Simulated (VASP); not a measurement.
A run of VASP 6.6.1 is set up as follows.

File INCAR:

```
  PREC = Accurate
  ENCUT = 600
  EDIFF = 1E-6
  ISMEAR = 0
  SIGMA = 0.01
  LREAL = F
  LASPH = T
  NELM = 120
  ALGO = Normal
  ISIF = 2
  LWAVE = F
  LCHARG = F
  GGA = PE
  NBANDS = 30
  GGA_COMPAT = F
```

File KPOINTS:

```
Automatic mesh
0
Gamma
  6 6 6
```

File POSCAR:

```
BeTe3
1.0
    5.6971667919     -0.0006554977      0.0043238472
    0.0011668478      5.7457373300      0.0024612202
    0.3159624444      1.3795544940      8.0832638324
Be Te
2 6
Direct
    0.9932397085      0.9999466506      0.0005177510
    0.4905307934      0.4972040356      0.9995045745
    0.2308708443      0.7701216016      0.8302390470
    0.7821489188      0.3179218842      0.8305247918
    0.7084760527      0.7311083204      0.1694693862
    0.2614928351      0.1792807544      0.1724322972
    0.9927277014      0.4267208169      0.3780019680
    0.5405131461      0.0776959363      0.6193101842
```

Potentials or basis: VASP PAW PBE potentials, release 64 (Be, Te).

Command:

```console
$ cat potpaw_PBE.64/Be/POTCAR potpaw_PBE.64/Te/POTCAR > POTCAR
$ mpirun -np 1 vasp_std > vasp.out
```

Problem. Predict the pressure.

Solution. 0.1 GPa.

Problem. What does it give for the band gap on the k mesh?

Solution. 0.20 eV (least direct gap 0.30 eV).

Problem. What does it give for the largest force?

Solution. 0.019 eV/Å.

Forces on the atoms (eV/Å):
```
Be  -0.001  0.002  0.002
Be   0.000 -0.002  0.002
Te  -0.006 -0.004 -0.005
Te   0.007  0.009 -0.001
Te  -0.011  0.010  0.004
Te   0.012 -0.014  0.003
Te  -0.002  0.003  0.016
Te   0.001 -0.002 -0.019
```

Caveat: spin-orbit coupling is left out, which moves the levels of the heavy elements. A k mesh can miss the band edges.

The PBE single point behind this (8 atoms in its input) took 18 min of wall time on one MPI rank of Intel Xeon 8259CL. The host was shared with other jobs.
